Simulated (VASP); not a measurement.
# AsC16O31 (a cell with a defect) in VASP: single point with PBE

Aim: the single point of AsC16O31 (a cell with a defect) with PBE.

All numbers are computed with VASP 6.6.1; they aren't measurements. Logs are shortened: lines on timing, memory, paths and dates and some standing lists are left out, and cuts for length are marked.

### Step 1. The cell of the first run

The cell holds a defect, 48 atoms: a = 9.748 Å, b = 9.748 Å, c = 9.748 Å, α = 121.21°, β = 99.24°, γ = 108.74°.

### Step 2. Single point, PBE

Input file INCAR:

```
PREC = Accurate
ENCUT = 520
EDIFF = 1E-6
ISMEAR = -1
SIGMA = 0.01
LREAL = Auto
LASPH = T
NELM = 100
ALGO = Normal
ISIF = 2
LWAVE = F
LCHARG = F
GGA = PE
NELECT = 256.0
NBANDS = 158
```

Input file KPOINTS:

```
Automatic mesh
0
Gamma
  2 3 3
```

Input file POSCAR:

```
AsC16O31
1.0
   -4.7845453300      6.3155396400      5.6788908400
    4.7845453300     -6.3155396400      5.6788908400
    4.7845453300      6.3155396400     -5.6788908400
C As O
16 1 31
Direct
    0.8014992600      0.6250000000      0.6764992600
    0.3014992600      0.1250000000      0.6764992600
    0.3014992600      0.6250000000      0.1764992600
    0.8014992600      0.1250000000      0.1764992600
    0.5514992600      0.3750000000      0.1764992600
    0.0514992600      0.8750000000      0.1764992600
    0.0514992600      0.3750000000      0.6764992600
    0.5514992600      0.8750000000      0.6764992600
    0.4485007400      0.1250000000      0.3235007400
    0.9485007400      0.6250000000      0.3235007400
    0.9485007400      0.1250000000      0.8235007400
    0.4485007400      0.6250000000      0.8235007400
    0.1985007400      0.3750000000      0.3235007400
    0.6985007400      0.8750000000      0.3235007400
    0.6985007400      0.3750000000      0.8235007400
    0.1985007400      0.8750000000      0.8235007400
    0.1399557400      0.4172770700      0.4236497900
    0.6399557400      0.9172770700      0.4236497900
    0.6399557400      0.4172770700      0.9236497900
    0.1399557400      0.9172770700      0.9236497900
    0.2563727200      0.3327229300      0.2226786700
    0.7563727200      0.8327229300      0.2226786700
    0.7563727200      0.3327229300      0.7226786700
    0.2563727200      0.8327229300      0.7226786700
    0.3899557400      0.4663059500      0.7226786700
    0.8899557400      0.9663059500      0.7226786700
    0.8899557400      0.4663059500      0.2226786700
    0.3899557400      0.9663059500      0.2226786700
    0.6100442600      0.5336940500      0.2773213300
    0.1100442600      0.0336940500      0.2773213300
    0.1100442600      0.5336940500      0.7773213300
    0.6100442600      0.0336940500      0.7773213300
    0.5063727200      0.2836940500      0.4236497900
    0.0063727200      0.7836940500      0.4236497900
    0.0063727200      0.2836940500      0.9236497900
    0.5063727200      0.7836940500      0.9236497900
    0.4936272800      0.7163059500      0.5763502100
    0.9936272800      0.2163059500      0.5763502100
    0.9936272800      0.7163059500      0.0763502100
    0.4936272800      0.2163059500      0.0763502100
    0.7436272800      0.6672770700      0.7773213300
    0.2436272800      0.1672770700      0.7773213300
    0.2436272800      0.6672770700      0.2773213300
    0.7436272800      0.1672770700      0.2773213300
    0.8600442600      0.5827229300      0.5763502100
    0.3600442600      0.0827229300      0.5763502100
    0.3600442600      0.5827229300      0.0763502100
    0.8600442600      0.0827229300      0.0763502100
```

Potentials or basis: VASP PAW PBE potentials, release 64 (C, As, O).

Started as:

```
$ cat potpaw_PBE.64/C/POTCAR potpaw_PBE.64/As/POTCAR potpaw_PBE.64/O/POTCAR > POTCAR
$ mpirun -np 1 vasp_std > vasp.out
```

OUTCAR:

```text
PREC = Accurate
   ENCUT = 520
   EDIFF = 1E-6
   ISMEAR = -1
   LREAL = Auto
   LASPH = T
   NELM = 100
   ISIF = 2
   GGA = PE
   NELECT = 256.0

 ion  position               nearest neighbor table
   1  0.801  0.625  0.676-  41 1.17  45 1.17
   2  0.301  0.125  0.676-  42 1.17  46 1.17
   3  0.301  0.625  0.176-  43 1.17  47 1.17
   4  0.801  0.125  0.176-  44 1.17  48 1.17
   5  0.551  0.375  0.176-  29 1.17  40 1.17
   6  0.051  0.875  0.176-  30 1.17  39 1.17
[... 9 lines left out ...]
  16  0.199  0.875  0.824-  20 1.17  24 1.17
  17  0.140  0.417  0.424-  13 1.17  21 2.33
[... 29 lines left out ...]
  47  0.360  0.583  0.076-   3 1.17
  48  0.860  0.083  0.076-   4 1.17

 -----------------------------------------------------------------------------
|                                                                             |
|           W    W    AA    RRRRR   N    N  II  N    N   GGGG   !!!           |
|           W    W   A  A   R    R  NN   N  II  NN   N  G    G  !!!           |
|           W    W  A    A  R    R  N N  N  II  N N  N  G       !!!           |
|           W WW W  AAAAAA  RRRRR   N  N N  II  N  N N  G  GGG   !            |
|           WW  WW  A    A  R   R   N   NN  II  N   NN  G    G                |
|           W    W  A    A  R    R  N    N  II  N    N   GGGG   !!!           |
|                                                                             |
|     The distance between some ions is very small. Please check the          |
|     nearest-neighbor list in the OUTCAR file.                               |
|     I HOPE YOU KNOW WHAT YOU ARE DOING!                                     |
|                                                                             |
 -----------------------------------------------------------------------------

  LATTYP: Found a body centered orthorhombic cell.
 ALAT       =     9.5690906600
 B/A-ratio  =     1.1869238242
 C/A-ratio  =     1.3199874187

  Lattice vectors:

 A1 = (   4.7845453300,  -6.3155396400,  -5.6788908400)
 A2 = (  -4.7845453300,  -6.3155396400,   5.6788908400)
 A3 = (  -4.7845453300,   6.3155396400,  -5.6788908400)

Analysis of symmetry for initial positions (statically):
=====================================================================
 Subroutine PRICEL returns:
 Original cell was already a primitive cell.

 Routine SETGRP: Setting up the symmetry group for a
 body centered orthorhombic supercell.

 Subroutine GETGRP returns: Found  1 space group operations
 (whereof  1 operations were pure point group operations)
 out of a pool of  8 trial point group operations.

The static configuration has the point symmetry C_1 .

Analysis of symmetry for dynamics (positions and initial velocities):
=====================================================================
 Subroutine PRICEL returns:
 Original cell was already a primitive cell.

 Routine SETGRP: Setting up the symmetry group for a
 body centered orthorhombic supercell.

 Subroutine GETGRP returns: Found  1 space group operations
 (whereof  1 operations were pure point group operations)
 out of a pool of  8 trial point group operations.

The dynamic configuration has the point symmetry C_1 .

 Subroutine INISYM returns: Found  1 space group operations
 (whereof  1 operations are pure point group operations),
 and found     1 'primitive' translations

----------------------------------------------------------------------------------------

                                     Primitive cell

  volume of cell :     686.3959

  direct lattice vectors                    reciprocal lattice vectors
    -4.784545330  6.315539640  5.678890840     0.000000000  0.079169798  0.088045362
     4.784545330 -6.315539640  5.678890840     0.104503138  0.000000000  0.088045362
     4.784545330  6.315539640 -5.678890840     0.104503138  0.079169798  0.000000000

  length of vectors
     9.748216049  9.748216049  9.748216049     0.118405417  0.136648789  0.131105922

[... 128 lines left out ...]
|           WW  WW  A    A  R   R   N   NN  II  N   NN  G    G                |
|           W    W  A    A  R    R  N    N  II  N    N   GGGG   !!!           |
|                                                                             |
|     Your reciprocal lattice and k-lattice belong to different lattice       |
|     classes:                                                                |
|                                                                             |
|        The reciprocal lattice is face-centered orthorhombic,                |
|        whereas your k-lattice is triclinic.                                 |
|                                                                             |
|     Results are often still useful ...                                      |
|                                                                             |
 -----------------------------------------------------------------------------

 WARNING: IBZKPT: internal override: KBLOWUP is changed to .FALSE.
      ... skipping the blow-up phase ...

 Subroutine IBZKPT returns following result:
 ===========================================

 Found     10 irreducible k-points:

 Following reciprocal coordinates:
            Coordinates               Weight
  0.000000  0.000000  0.000000      1.000000
  0.500000  0.000000  0.000000      1.000000
  0.000000  0.333333  0.000000      2.000000
  0.500000  0.333333  0.000000      2.000000
  0.000000  0.000000  0.333333      2.000000
  0.500000  0.000000  0.333333      2.000000
  0.000000  0.333333  0.333333      2.000000
  0.500000  0.333333  0.333333      2.000000
  0.000000 -0.333333  0.333333      2.000000
  0.500000 -0.333333  0.333333      2.000000
   k-points           NKPTS =     10   k-points in BZ     NKDIM =     10   number of bands    NBANDS=    158
   number of dos      NEDOS =    301   number of ions     NIONS =     48
   total plane-waves  NPLWV = 512000
   dimension x,y,z NGX =    80 NGY =   80 NGZ =   80
   dimension x,y,z NGXF=   160 NGYF=  160 NGZF=  160
   ions per type =              16   1  31
   NGX,Y,Z   is equivalent  to a cutoff of  13.64, 13.64, 13.64 a.u.
   NGXF,Y,Z  is equivalent  to a cutoff of  27.29, 27.29, 27.29 a.u.
 SYSTEM =  unknown system
   PREC   = accura    normal or accurate (medium, high low for compatibility)
   ISTART =      0    job   : 0-new  1-cont  2-samecut
   ICHARG =      2    charge: 1-file 2-atom 10-const
   ISPIN  =      1    spin polarized calculation?
   LNONCOLLINEAR =      F non collinear calculations
   LSORBIT =      F    spin-orbit coupling
   LASPH  =      T    aspherical Exc in radial PAW
   ENCUT  =  520.0 eV  38.22 Ry    6.18 a.u.  18.13 18.13 18.13*2*pi/ulx,y,z
   NELM   =    100;   NELMIN=  2; NELMDL= -5     # of ELM steps
   EDIFF  = 0.1E-05   stopping-criterion for ELM
   LREAL  =      T    real-space projection
   EDIFFG = 0.1E-04   stopping-criterion for IOM
   NSW    =      0    number of steps for IOM
   IBRION =     -1    ionic relax: 0-MD 1-quasi-New 2-CG
   NFREE  =      0    steps in history (QN), initial steepest desc. (CG)
   ISIF   =      2    stress and relaxation
   ISYM   =      2    0-nonsym 1-usesym 2-fastsym
   POTIM  = 0.5000    time-step for ionic-motion
   TEBEG  =    0.0;   TEEND  =   0.0 temperature during run
   PSTRESS=    0.0 pullay stress
   NELECT =     256.0000    total number of electrons
   NUPDOWN=      -1.0000    fix difference up-down
   EMIN   =  10.00;   EMAX   =-10.00  energy-range for DOS
   EFERMI =   0.00;   METHOD = LEGACY
   ISMEAR =    -1;   SIGMA  =   0.01  broadening in eV -4-tet -1-fermi 0-gaus
   EFERMI_NEDOS =   21; number of points for ismear=-14 and -15
   IALGO  =     38    algorithm
   IMIX   =      4    mixing-type and parameters
     AMIX     =   0.40;   BMIX     =  1.00
     AMIX_MAG =   1.60;   BMIX_MAG =  1.00
  volume/ion in A,a.u.               =      14.30        96.50
  Fermi-wavevector in a.u.,A,eV,Ry     =   1.178410  2.226873 18.893748  1.388651
  Thomas-Fermi vector in A             =   2.314740
   LORBIT       =      0    0 simple, 1 ext, 2 COOP (PROOUT), +10 PAW based schemes
   GGA     = PE    functional components
[... 5 lines left out ...]
 non-spin polarized calculation
  energy-cutoff  :      520.00
  volume of cell :      686.40
 maximum number of plane-waves:     18528
 NGX is ok and might be reduce to    80

 number of electron     255.9999995 magnetization

 Free energy of the ion-electron system (eV)
  ---------------------------------------------------
  ext. energy  EPLUGINS =         0.00000000
  ---------------------------------------------------
  free energy    TOTEN  =      -344.40794920 eV

  energy without entropy =     -344.40794920  energy(sigma->0) =     -344.40794920

 E-fermi :   1.6420     XC(G=0):  -8.1226

 val. band max:        1.4028895445   @ k =   0.0000   0.0000   0.0000
 cond. band min:       3.4457640473   @ k =   0.0000   0.0000   0.0000
 fundamental gap:      2.0428745028
 Fermi energy:         1.6420181346

 k-point     1 :       0.0000    0.0000    0.0000
  band No.  band energies     occupation
      1     -24.3491      2.00000
      2     -24.2448      2.00000
      3     -24.1926      2.00000
      4     -24.1570      2.00000
      5     -24.0348      2.00000
      6     -24.0171      2.00000
[... 1419 lines left out ...]
    139       4.5715      0.00000
    140       4.6108      0.00000
 [bands above 140 left out]

------------------------ aborting loop because EDIFF is reached ----------------------------------------

  FORCE on cell =-STRESS in cart. coord.  units (eV):
  Direction    XX          YY          ZZ          XY          YZ          ZX
  --------------------------------------------------------------------------------------
  -------------------------------------------------------------------------------------
  Total      109.6740110     14.4620593     60.3735171      0.4772403      0.2213231    -51.4849213
  in kB      255.9998189     33.7571730    140.9231714      1.1139687      0.5166099   -120.1755131
  external PRESSURE =     143.5600544 kB  Pullay stress =       0.0000000 kB

 VOLUME and BASIS-vectors are now :
 -----------------------------------------------------------------------------
  energy-cutoff  :      520.00
  volume of cell :      686.40
      direct lattice vectors                 reciprocal lattice vectors
    -4.784545330  6.315539640  5.678890840     0.000000000  0.079169798  0.088045362
     4.784545330 -6.315539640  5.678890840     0.104503138  0.000000000  0.088045362
     4.784545330  6.315539640 -5.678890840     0.104503138  0.079169798  0.000000000

 POSITION                                       TOTAL-FORCE (eV/Angst)
 -----------------------------------------------------------------------------------
      2.39227      5.38715      4.25917        -0.121314     -0.051199      0.109864
      2.39227      5.38715     -1.41972         0.108193     -0.048576     -0.096819
      2.39227     -0.92839      4.25917         0.161699      0.282784     -0.607969
     -2.39227      5.38715      4.25917        -0.073737      0.352966      0.616508
      0.00000      2.22938      4.25917         0.225635     -0.193163     -0.376681
      4.78455     -4.08616      4.25917         0.406139      0.018391      0.329705
[... 40 lines left out ...]
      1.43072     -0.92414      4.92029        -0.813343     -0.048613      0.664117
     -3.35383      5.39140      4.92029        -0.924568     -0.405669     -0.019739
 -----------------------------------------------------------------------------------
    total drift:                                0.000072      0.001337     -0.003501

  FREE ENERGIE OF THE ION-ELECTRON SYSTEM (eV)
  ---------------------------------------------------
  free  energy   TOTEN  =      -344.4079491983 eV

  energy  without entropy=     -344.4079491983  energy(sigma->0) =     -344.40794920
```

Wall time 30 min (1 thread of Intel Xeon 6975P-C (Granite Rapids), shared host); peak memory 1.4 GiB.

Results:

```
Free energy   : -344.4079 eV
Largest force : 88.721 eV/Å
```

Forces in eV/Å, atoms in the order of the input:
```
C    -0.121  -0.051   0.110
C     0.108  -0.049  -0.097
C     0.162   0.283  -0.608
C    -0.074   0.353   0.617
C     0.226  -0.193  -0.377
C     0.406   0.018   0.330
C    -0.240  -0.333   0.587
C    -0.517   0.026  -0.295
C     0.279  -0.135   0.199
C    -0.370   0.106  -0.212
C     0.392   0.167   0.221
C    -0.267  -0.053  -0.199
C   -67.031   0.310  46.087
C    -0.001   0.004   0.019
C    -0.019   0.031   0.015
C     0.052   0.042   0.058
As   73.239  -0.393 -50.073
O     0.630  -0.006  -0.376
O     0.634  -0.015  -0.398
O     0.602  -0.017  -0.548
O    -6.497  -0.056   4.596
O    -0.627   0.000   0.359
O    -0.610  -0.021   0.374
O    -0.464  -0.012   0.582
O    -0.501   0.301  -0.325
O    -0.785  -0.018  -0.494
O    -0.450  -0.318  -0.300
O    -0.730  -0.003  -0.477
O     0.575   0.073   0.553
O     0.321   0.142   0.162
O     1.104   0.305   0.012
O     0.976  -0.043   0.610
O     0.498   0.121   0.321
O     0.799   0.005   0.509
O     0.454  -0.121   0.283
O     0.748  -0.035   0.485
O    -0.408   0.106  -0.102
O    -0.582   0.270  -0.977
O    -0.919  -0.047  -0.629
O    -0.690   0.057  -0.278
O     0.702   0.043  -0.476
O     0.557  -0.002  -0.348
O     0.617  -0.181  -0.097
O     0.770  -0.202  -0.841
O    -0.528  -0.036   0.336
O    -0.681   0.033   0.457
O    -0.813  -0.049   0.664
O    -0.925  -0.406  -0.020
```

Levels at points of the mesh, in eV from the Fermi level:
```
           k point  band 125  band 126  band 127  band 128  band 129  band 130  band 131  band 132
(0.00, 0.00, 0.00)     -4.88     -2.00     -0.27     -0.24      1.80      2.58      2.64      2.73
(0.50, 0.00, 0.00)     -4.87     -2.00     -0.27     -0.24      2.26      2.53      2.63      2.65
```

Caveat: the cell carries a net charge on a neutralising background, which shifts energy and pressure; the cell is charged against a uniform background, so pressure and absolute levels hang on convention; atoms lie so close that the PAW spheres overlap strongly, which falsifies energies and pressures.
